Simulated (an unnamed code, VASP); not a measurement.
**SnO2 in VASP and in the unnamed code**

INCAR

```
ALGO = Normal
EDIFF = 1E-7
ENCUT = 520
GGA = CA
ISIF = 2
ISMEAR = 0
LASPH = True
LCHARG = False
LREAL = False
LWAVE = False
NBANDS = 35
NELM = 60
PREC = Accurate
SIGMA = 0.05
```

The input KPOINTS:

```
k-points
0
Gamma
  6 6 8
```

Contents of POSCAR:

```
SnO2
1.0
    4.7201335122      0.0000000000      0.0000000000
    0.0000000000      4.7206343096      0.0000000000
    0.0000000000      0.0000000000      3.1888226875
Sn O
2 4
Direct
    0.5000000000      0.5000000000      0.5000000000
    0.0000000000      0.0000000000      0.0000000000
    0.2791313648      0.3330246027      0.0000000000
    0.7791313648      0.1669753973      0.5000000000
    0.2208686352      0.8330246027      0.5000000000
    0.7208686352      0.6669753973      0.0000000000
```

Input for the unnamed code:

```yaml
crystal:
  lattice:
    - [4.7201335122, 0.0, 0.0]
    - [0.0, 4.7206343096, 0.0]
    - [0.0, 0.0, 3.1888226875]
  atoms:
    - { symbol: Sn, position: [0.5, 0.5, 0.5] }
    - { symbol: Sn, position: [0.0, 0.0, 0.0] }
    - { symbol: O, position: [0.2791313648, 0.3330246027, 0.0] }
    - { symbol: O, position: [0.7791313648, 0.1669753973, 0.5] }
    - { symbol: O, position: [0.2208686352, 0.8330246027, 0.5] }
    - { symbol: O, position: [0.7208686352, 0.6669753973, 0.0] }
basis:
  ecutwfc: 520.0
kpoints:
  mp_grid: { grid: [6, 6, 8] }
hamiltonian:
  xc: lda
  pseudopotentials: { kind: paw, paw: { folder: soft_1 } }
scf:
  occupations: { method: gaussian, width: 0.05 }
output:
  forces: true
  stress: true
  eigenvalues: true
```

Change from the starting cell: mode 4 frozen in at -0.179 Å and mode 7 at +0.000 Å (largest displacements).

Alike in both runs: task single point; functional LDA; k mesh 6 × 6 × 8; occupations gaussian, width 0.05 eV; no spin polarisation.

```csv
,VASP,unnamed code
version,VASP 6.6.1,unnamed code
potentials or method,"VASP PAW LDA potentials, release 64 (Sn_d, O)","scalar-relativistic, plane waves, PAW"
plane-wave cutoff (eV),520,520
valence electrons in the cell,52,52
```

|  | VASP | unnamed code | unnamed code less VASP |
| --- | --- | --- | --- |
| gap on the k mesh at the Fermi level (eV) | 1.40 | 1.38 | -0.022 |
| least direct gap on the mesh (eV) | 1.41 | 1.39 | -0.019 |
| pressure (GPa) | -0.3 | -1.6 | -1.33 |
| traceless stress, the component that is largest in VASP (GPa) | -1.08 | -0.94 | +0.143 |
| rms of the force components (eV/Å) | 0.076 | 0.087 | +0.0110 |

The unnamed code warns that its potentials were made for another functional, while VASP's fit it. LDA's correlation is that of Perdew and Zunger in VASP and of Perdew and Wang (1992) in the unnamed code. Atom by atom the forces differ by 0.014 eV/Å (rms over components).

Cost of the runs:

|  | VASP | unnamed code |
| --- | --- | --- |
| wall time | not given | 5.6 s |
| run on | 1 core | 2 threads |
| processor | AMD EPYC 9R45 (Zen 5) | Intel Xeon Platinum 8375C (Ice Lake) |
| launch command | `mpirun -np 1 vasp_std > vasp.out` | `dft run input.yaml --threads 2 --pin off --max-ram 4096MiB --backend cpu --events-out ev --progress --plain --runs-dir out` |

Each time is that of a single run on a host shared with other jobs, which can slow it. A time includes anything else that the run computed. The unnamed code was a development build. These times show the scale of the cost.
